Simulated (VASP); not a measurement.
Fe2PbO:

```xyz
4
Lattice="4.8235 0.0000 0.0000 -2.4118 4.1773 0.0000 0.0000 0.0000 3.8101" Properties=species:S:1:pos:R:3 pbc="T T T"
Fe    0.0000    2.7849    1.9051
Fe    2.4118    1.3924    1.9051
Pb    0.0000    0.0000    0.0000
O     0.0000    0.0000    1.9051
```

The cell was generated, and may not be a known phase.

| Item | Value |
| --- | --- |
| Program | VASP 6.6.1 |
| Task | relaxation of cell and atoms |
| Functional | PBE |
| Potentials or basis | VASP PAW PBE potentials, release 64 (Fe, Pb_d, O) |
| Cutoff | 600 eV |
| k mesh | 5 × 5 × 5 |
| Occupations | gaussian, width 0.2 eV |
| Spin | collinear spin, ferromagnetic start |
| Starting moments | [4.0, 4.0, 0.0, 0.0] μB |

At the start: pressure 9.5 GPa; volume 19.19 Å³/atom.

How do energy, volume and symmetry change on relaxing?

Over 9 steps the energy falls by 1025.9 meV/atom and the volume is 16.08 Å³/atom (-16.2 %); space group P6/mmm (No. 191, to 0.1 Å) before and after; moment 3.35 μB per cell.

Step by step:
| step | energy change (eV) | largest force (eV/Å) | pressure (GPa) | volume (Å³) |
| --- | --- | --- | --- | --- |
| 1 | 0.0000 | 0.0000 | 9.54 | 76.77 |
| 2 | -2.6145 | 0.0000 | -9.77 | 87.59 |
| 3 | -2.6680 | 0.0000 | -10.47 | 88.45 |
| 4 | -3.8112 | 0.0000 | -4.39 | 72.85 |
| 5 | -4.0072 | 0.0000 | -4.14 | 68.25 |
| 6 | -3.8602 | 0.0000 | 11.52 | 59.37 |
| 7 | -4.0894 | 0.0000 | -2.03 | 65.63 |
| 8 | -4.1011 | 0.0000 | 0.92 | 63.69 |
| 9 | -4.1036 | 0.0000 | -0.13 | 64.30 |

Final structure:
```
Fe Pb O
1.0
     3.79818    0.00000    0.00000
    -1.89909    3.28932    0.00000
     0.00000    0.00000    5.14674
Fe Pb O
2 1 1
Direct
  0.33333 0.66667 0.50000
  0.66667 0.33333 0.50000
  0.00000 0.00000 0.00000
  0.00000 0.00000 0.50000
```

Caveat: the volume moved by over 15 % at a fixed basis, so the end points are rough; the run started ferromagnetic, and an antiferromagnetic order may lie lower in energy.

Run time: the PBE cell relaxation behind this (4 atoms in its input) took 13 min of wall time on one MPI rank of virtual AMD Turin. Command: `mpirun -np 1 vasp_std > vasp.out`. The host was shared, so the time is rough.
